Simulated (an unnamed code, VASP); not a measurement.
# One calculation of FeO, two programs

```
Fe O
1.0
    -1.60210    1.60210    2.08339
     1.60210   -1.60210    2.08339
     1.60210    1.60210   -2.08339
Fe O
1 1
Direct
  0.00000 0.00000 0.00000
  0.50000 0.50000 0.00000
```

Alike in both runs: task single point; functional PBE; k mesh 10 × 10 × 10; occupations fermi-dirac, width 0.05 eV; collinear spin; fixed moment 4.5 μB.

```csv
,VASP,unnamed code
version,VASP 6.6.1,unnamed code
potentials or method,"VASP PAW PBE potentials, release 64 (Fe_sv, O)",unnamed-code PAW
plane-wave cutoff (eV),700,420
valence electrons in the cell,22,22
```

The unnamed code gave:

* pressure (GPa): 1.0
* traceless stress, the component that is largest in VASP (GPa): 4.77
* net moment per atom (μB): 2.25
* size of the moment on the site where the two differ most (μB): 3.59

Task: Which values does VASP return?

Result: Pressure (GPa): 0.1; traceless stress, the component that is largest in VASP (GPa): 4.73; net moment per atom (μB): 2.25; size of the moment on the site where the two differ most (μB): 3.67.

Site moments also hang on the region over which each program counts them.

How long it took:

|  | VASP | unnamed code |
| --- | --- | --- |
| wall time | not given | 4.2 s |
| run on | 1 core | 2 threads |
| processor | Intel Xeon Platinum 8488C (Sapphire Rapids) | Arm Neoverse V1 |
| launch command | `mpirun -np 1 vasp_std > vasp.out` | `dft run input.yaml --threads 2 --pin off --max-ram 5632MiB --backend cpu --events-out ev --progress --plain --runs-dir out` |

Each time is that of a single run on a host shared with other jobs, which can slow it. A run may also have computed things that aren't shown. The unnamed code was a development build.
